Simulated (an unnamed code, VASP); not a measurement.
One calculation of SrO, two programs

File INCAR:

```
SYSTEM = SrO
  ALGO = Normal
  EDIFF = 1E-6
  ENCUT = 520
  GGA = PE
  ISIF = 2
  ISMEAR = -1
  LASPH = .TRUE.
  LCHARG = .TRUE.
  LELF = .TRUE.
  LREAL = .FALSE.
  LVHAR = .TRUE.
  LWAVE = .FALSE.
  NBANDS = 15
  NELM = 80
  PREC = Accurate
  SIGMA = 0.02
```

The input KPOINTS:

```
k-points
0
G
  8 8 8
  0 0 0
```

POSCAR

```
SrO
1.0
    0.0000000000      2.5798923266      2.5798923266
    2.6025953790      0.0000000000      2.5798923266
    2.6025953790      2.5798923266      0.0000000000
Sr O
1 1
Direct
    0.0000000000      0.0000000000      0.0000000000
    0.5000000000      0.5000000000      0.5000000000
```

Input for the unnamed code:

```yaml
crystal:
  lattice:
    - [0.0, 2.5798923266, 2.5798923266]
    - [2.602595379, 0.0, 2.5798923266]
    - [2.602595379, 2.5798923266, 0.0]
  atoms:
    - { symbol: Sr, position: [0.0, 0.0, 0.0] }
    - { symbol: O, position: [0.5, 0.5, 0.5] }
kpoints:
  mp_grid: { grid: [8, 8, 8] }
  band_path:
    path:
      - [0.0, 0.0, 0.0]
      - [0.5, 0.0, 0.5]
      - [0.625, 0.25, 0.625]
      - [0.375, 0.375, 0.75]
      - [0.5, 0.5, 0.5]
      - [0.5, 0.25, 0.75]
    npoints: 1
hamiltonian:
  xc: pbe
scf:
  occupations: { method: fermi_dirac, width: 0.02 }
  n_extra_bands: 4
output:
  forces: true
  stress: true
  eigenvalues: true
```

Change from the starting cell: uniaxial_x strain +0.9%.

Alike in both runs: task single point; functional PBE; k mesh 8 × 8 × 8; occupations fermi-dirac, width 0.02 eV; no spin polarisation.

|  | VASP | unnamed code |
| --- | --- | --- |
| version | VASP 6.6.1 | unnamed code |
| potentials or method | VASP PAW PBE potentials, release 64 (Sr_sv, O) | plane waves, PAW |
| plane-wave cutoff (eV) | 520 | 420 |
| valence electrons in the cell | 16 | 16 |

```tsv
	VASP	unnamed code	unnamed code less VASP
gap on the k mesh at the Fermi level (eV)	3.26	3.30	+0.047
pressure (GPa)	1.6	1.0	-0.54
traceless stress, the component that is largest in VASP (GPa)	-0.74	-0.70	+0.039
```

The functional is the same, so the differences come from potentials, cutoffs and numerics.
